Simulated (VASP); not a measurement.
# LiBeF3 (Cm) in VASP: single point with PBE

Aim: the single point of LiBeF3 with PBE.

Everything below comes from runs of VASP 6.6.1. Logs are shortened: lines on timing, memory, paths and dates and some standing lists are left out, and cuts for length are marked.

## (1) The cell of the first run

The structure is monoclinic, space group Cm (No. 8). Conventional cell: a = 16.731 Å, b = 2.818 Å, c = 4.698 Å, α = 90.00°, β = 93.77°, γ = 90.00°. Within 2.5 Å of Li (site symmetry m) lie 5 F at 1.86 to 2.11 Å. Within 2.4 Å of Li (site symmetry m) lie 4 F at 1.83 to 2.12 Å. Within 2.1 Å of Be (site symmetry m) lie 4 F at 1.56 to 1.62 Å. Be (site symmetry m) has 4 F at 1.48 to 1.67 Å within 2.0 Å. F (site symmetry m) has 1 Be at 1.56 Å and 2 Li at 1.86 Å within 2.1 Å. F (site symmetry m) has 1 Be at 1.56 Å and 2 Li at 1.83 Å within 2.1 Å. F (site symmetry m) has 2 Be at 1.67 Å and 1 Li at 2.09 Å within 2.2 Å. F (site symmetry m) has 1 Be at 1.48 Å and 1 Li at 1.84 Å within 2.0 Å.

## (2) Single point, PBE

Contents of INCAR:

```
SYSTEM = LiBeF3
PREC = Accurate
ENCUT = 520
EDIFF = 1E-6
ISMEAR = 0
SIGMA = 0.02
LREAL = .FALSE.
LASPH = .TRUE.
NELM = 100
ALGO = Normal
ISIF = 2
LWAVE = .FALSE.
LCHARG = .FALSE.
GGA = PE
NBANDS = 37
```

Contents of KPOINTS:

```
regular mesh
0
G
  8 8 6
  0 0 0
```

Contents of POSCAR:

```
LiBeF3
1.0
    8.3656243626     -1.4088828712     -0.0144289027
    8.3656243626      1.4088828712     -0.0144289027
   -0.3011719224      0.0000000000      4.6888200256
Li Be F
2 2 6
Direct
    0.6520444179      0.6520444179      0.4090190416
    0.3535546546      0.3535546546      0.4720338154
    0.0042579604      0.0042579604      0.6013447082
    0.2387290962      0.2387290962      0.9460735241
    0.0795408020      0.0795408020      0.4209307223
    0.9218554481      0.9218554481      0.4276309612
    0.6928468346      0.6928468346      0.8392524783
    0.3194576245      0.3194576245      0.8358339164
    0.5087650201      0.5087650201      0.7711096443
    0.2356688924      0.2356688924      0.2767711884
```

Potentials or basis: VASP PAW PBE potentials, release 64 (Li_sv, Be, F).

Launch:

```console
cat potpaw_PBE.64/Li_sv/POTCAR potpaw_PBE.64/Be/POTCAR potpaw_PBE.64/F/POTCAR > POTCAR
mpirun -np 1 vasp_std > vasp.out
```

OUTCAR:

```text
SYSTEM = LiBeF3
   PREC = Accurate
   ENCUT = 520
   EDIFF = 1E-6
   ISMEAR = 0
   LREAL = .FALSE.
   LASPH = .TRUE.
   NELM = 100
   ISIF = 2
   GGA = PE

 ion  position               nearest neighbor table
   1  0.652  0.652  0.409-   5 1.86   5 1.86   7 2.09  10 2.11  10 2.11
   2  0.354  0.354  0.472-   6 1.83   6 1.83   8 1.84  10 2.12
   3  0.004  0.004  0.601-   6 1.56   5 1.56   9 1.62   9 1.62
   4  0.239  0.239  0.946-   8 1.48  10 1.56   7 1.67   7 1.67
   5  0.080  0.080  0.421-   3 1.56   1 1.86   1 1.86
   6  0.922  0.922  0.428-   3 1.56   2 1.83   2 1.83
   7  0.693  0.693  0.839-   4 1.67   4 1.67   1 2.09
   8  0.319  0.319  0.836-   4 1.48   2 1.84
   9  0.509  0.509  0.771-   3 1.62   3 1.62
  10  0.236  0.236  0.277-   4 1.56   1 2.11   1 2.11   2 2.12

  LATTYP: Found a base centered monoclinic cell.
 ALAT       =    16.7312736119
 B/A-ratio  =     0.1684131052
 C/A-ratio  =     0.2808203729
 COS(beta)  =    -0.0658209685

  Lattice vectors:

 A1 = (   8.3656243626,  -1.4088828712,  -0.0144289027)
 A2 = (   8.3656243626,   1.4088828712,  -0.0144289027)
 A3 = (  -0.3011719224,   0.0000000000,   4.6888200256)

Analysis of symmetry for initial positions (statically):
=====================================================================
 Subroutine PRICEL returns:
 Original cell was already a primitive cell.

 Routine SETGRP: Setting up the symmetry group for a
 base centered monoclinic supercell.

 Subroutine GETGRP returns: Found  2 space group operations
 (whereof  2 operations were pure point group operations)
 out of a pool of  4 trial point group operations.

The static configuration has the point symmetry C_1h.

Analysis of symmetry for dynamics (positions and initial velocities):
=====================================================================
 Subroutine PRICEL returns:
 Original cell was already a primitive cell.

 Routine SETGRP: Setting up the symmetry group for a
 base centered monoclinic supercell.

 Subroutine GETGRP returns: Found  2 space group operations
 (whereof  2 operations were pure point group operations)
 out of a pool of  4 trial point group operations.

The dynamic configuration has the point symmetry C_1h.

 Subroutine INISYM returns: Found  2 space group operations
 (whereof  2 operations are pure point group operations),
[... 117 lines left out ...]
   NFREE  =      0    steps in history (QN), initial steepest desc. (CG)
   ISIF   =      2    stress and relaxation
   ISYM   =      2    0-nonsym 1-usesym 2-fastsym
   POTIM  = 0.5000    time-step for ionic-motion
   TEBEG  =    0.0;   TEEND  =   0.0 temperature during run
   PSTRESS=    0.0 pullay stress
   NELECT =      52.0000    total number of electrons
   NUPDOWN=      -1.0000    fix difference up-down
   EMIN   =  10.00;   EMAX   =-10.00  energy-range for DOS
   EFERMI =   0.00;   METHOD = LEGACY
   ISMEAR =     0;   SIGMA  =   0.02  broadening in eV -4-tet -1-fermi 0-gaus
   EFERMI_NEDOS =   21; number of points for ismear=-14 and -15
   IALGO  =     38    algorithm
   IMIX   =      4    mixing-type and parameters
     AMIX     =   0.40;   BMIX     =  1.00
     AMIX_MAG =   1.60;   BMIX_MAG =  1.00
  volume/ion in A,a.u.               =      11.05        74.58
  Fermi-wavevector in a.u.,A,eV,Ry     =   1.273317  2.406219 22.059602  1.621335
  Thomas-Fermi vector in A             =   2.406147
   LORBIT       =      0    0 simple, 1 ext, 2 COOP (PROOUT), +10 PAW based schemes
   GGA     = PE    functional components
   LHFCALC =     F    Hartree Fock is set to
   AEXX    =    0.0000 exact exchange contribution
   IVDW    =     0    specifies the selected vdW correction
   LEPSILON=     F    determine dielectric tensor
   LRPA    =     F    only Hartree local field effects (RPA)
 non-spin polarized calculation
 Gauss-broadening in eV      SIGMA  =   0.02
  energy-cutoff  :      520.00
  volume of cell :      110.51
 maximum number of plane-waves:      2994
   NGX = 31   NGY = 31   NGZ = 17

 number of electron      52.0000004 magnetization

 Free energy of the ion-electron system (eV)
  ---------------------------------------------------
  ext. energy  EPLUGINS =         0.00000000
  ---------------------------------------------------
  free energy    TOTEN  =       -53.15880573 eV

  energy without entropy =      -53.15880573  energy(sigma->0) =      -53.15880573

 E-fermi :  -2.2741     XC(G=0):  -8.5068

 val. band max:       -2.4819679076   @ k =   0.5000   0.5000  -0.0000
 cond. band min:       4.7428386260   @ k =   0.0000   0.0000   0.0000
 fundamental gap:      7.2248065336
 Fermi energy:        -2.2740689047

 k-point     1 :       0.0000    0.0000    0.0000
  band No.  band energies     occupation
      1     -44.1246      2.00000
      2     -43.6029      2.00000
      3     -24.2940      2.00000
      4     -23.3996      2.00000
      5     -23.3974      2.00000
      6     -22.7129      2.00000
[... 949 lines left out ...]
     36      13.1210      0.00000
     37      13.6294      0.00000

 [... further k-points ...]

------------------------ aborting loop because EDIFF is reached ----------------------------------------

  FORCE on cell =-STRESS in cart. coord.  units (eV):
  Direction    XX          YY          ZZ          XY          YZ          ZX
  --------------------------------------------------------------------------------------
  -------------------------------------------------------------------------------------
  Total       -0.0536653     -0.0135651     -0.0930665      0.0000000      0.0000000     -0.0401444
  in kB       -0.7780107     -0.1966596     -1.3492274      0.0000000      0.0000000     -0.5819923
  external PRESSURE =      -0.7746326 kB  Pullay stress =       0.0000000 kB

 VOLUME and BASIS-vectors are now :
 -----------------------------------------------------------------------------
  energy-cutoff  :      520.00
  volume of cell :      110.51
      direct lattice vectors                 reciprocal lattice vectors
     8.365624363 -1.408882871 -0.014428903     0.059775024 -0.354891106  0.003839465
     8.365624363  1.408882871 -0.014428903     0.059775024  0.354891106  0.003839465
    -0.301171922  0.000000000  4.688820026     0.000367891  0.000000000  0.213296905

 POSITION                                       TOTAL-FORCE (eV/Angst)
 -----------------------------------------------------------------------------------
     10.78633      0.00000      1.89900         0.015684      0.000000     -0.001147
      5.77325      0.00000      2.20308        -0.019148      0.000000     -0.008474
     -0.10987      0.00000      2.81947         0.001833      0.000000      0.024353
      3.70931      0.00000      4.42908        -0.015225      0.000000     -0.019187
      1.20404      0.00000      1.97137         0.026791      0.000000     -0.014962
     15.29500      0.00000      1.97848        -0.024259      0.000000     -0.014970
     11.33943      0.00000      3.91511        -0.012793      0.000000     -0.014799
      5.09320      0.00000      3.90986         0.030273      0.000000     -0.017785
      8.28004      0.00000      3.60091         0.002000      0.000000      0.017374
      3.85968      0.00000      1.29093        -0.005156      0.000000      0.049597
 -----------------------------------------------------------------------------------
    total drift:                                0.000259      0.000000      0.000205

  FREE ENERGIE OF THE ION-ELECTRON SYSTEM (eV)
  ---------------------------------------------------
  free  energy   TOTEN  =       -53.1588057329 eV

  energy  without entropy=      -53.1588057329  energy(sigma->0) =      -53.15880573
```

OSZICAR:

```text
N       E                     dE             d eps       ncg     rms          rms(c)
DAV:   1     0.391701175735E+03    0.39170E+03   -0.28278E+04  8436   0.142E+03
DAV:   2    -0.251219203591E+02   -0.41682E+03   -0.40378E+03  9531   0.367E+02
DAV:   3    -0.530404866201E+02   -0.27919E+02   -0.27771E+02 11186   0.967E+01
DAV:   4    -0.565618751965E+02   -0.35214E+01   -0.35087E+01 16024   0.183E+01
DAV:   5    -0.566252403754E+02   -0.63365E-01   -0.63361E-01 10457   0.268E+00    0.116E+01
DAV:   6    -0.531174310661E+02    0.35078E+01   -0.12230E+01  9571   0.204E+01    0.377E+00
DAV:   7    -0.531243470960E+02   -0.69160E-02   -0.47006E-01 11816   0.381E+00    0.250E+00
DAV:   8    -0.531556111100E+02   -0.31264E-01   -0.14263E-01  9894   0.284E+00    0.453E-01
DAV:   9    -0.531566960492E+02   -0.10849E-02   -0.17202E-02 10984   0.109E+00    0.190E-01
DAV:  10    -0.531587613129E+02   -0.20653E-02   -0.70610E-03  9630   0.619E-01    0.127E-01
DAV:  11    -0.531587764119E+02   -0.15099E-04   -0.82137E-04 10808   0.232E-01    0.440E-02
DAV:  12    -0.531588103469E+02   -0.33935E-04   -0.32621E-04  9976   0.127E-01    0.169E-02
DAV:  13    -0.531588075589E+02    0.27880E-05   -0.53097E-05 12464   0.696E-02    0.102E-02
DAV:  14    -0.531588063348E+02    0.12240E-05   -0.12094E-05  9576   0.339E-02    0.634E-03
DAV:  15    -0.531588057329E+02    0.60195E-06   -0.47271E-06 10904   0.200E-02
   1 F= -.53158806E+02 E0= -.53158806E+02  d E =-.196922E-50
```

stdout:

```text
POSCAR found type information on POSCAR LiBeF
 POSCAR found :  3 types and      10 ions
 scaLAPACK will be used
 LDA part: xc-table for (Slater+PW92), standard interpolation
 POSCAR, INCAR and KPOINTS ok, starting setup
 FFT: planning ... GRIDC
 FFT: planning ... GRID_SOFT
 FFT: planning ... GRID
 WAVECAR not read
 entering main loop
```

It took 8 min on 1 thread of Intel Xeon 6975P-C (Granite Rapids), shared host; peak memory 0.6 GiB.

Results:

```
Free energy            : -53.1588 eV
Largest force          : 0.050 eV/Å
Band gap on the k mesh : 7.22 eV
```

Forces in eV/Å, atoms in the order of the input:
```
Li   0.016  0.000 -0.001
Li  -0.019  0.000 -0.008
Be   0.002  0.000  0.024
Be  -0.015  0.000 -0.019
F    0.027  0.000 -0.015
F   -0.024  0.000 -0.015
F   -0.013  0.000 -0.015
F    0.030  0.000 -0.018
F    0.002  0.000  0.017
F   -0.005  0.000  0.050
```

Levels at points of the mesh, in eV from the valence-band top:
```tsv
k point	band 24	band 25	band 26	band 27	band 28	band 29
(0.00, 0.00, 0.00)	-0.67	-0.50	0.00	7.22	9.32	9.73
(0.50, 0.00, 0.00)	-0.76	-0.68	-0.65	11.31	11.41	12.28
(0.50, 0.50, 0.00)	-0.67	-0.53	0.00	7.60	8.30	10.86
(0.00, 0.00, 0.50)	-0.67	-0.44	-0.01	8.61	9.35	10.42
(0.50, 0.00, 0.50)	-0.82	-0.73	-0.64	11.00	11.47	11.55
(0.50, 0.50, 0.50)	-0.67	-0.44	-0.01	8.71	9.45	9.83
```

Caveat: the cutoff is under 1.25 times the usual one of these potentials, so pressure, stress and relaxed cells hold a basis-set (Pulay) error.
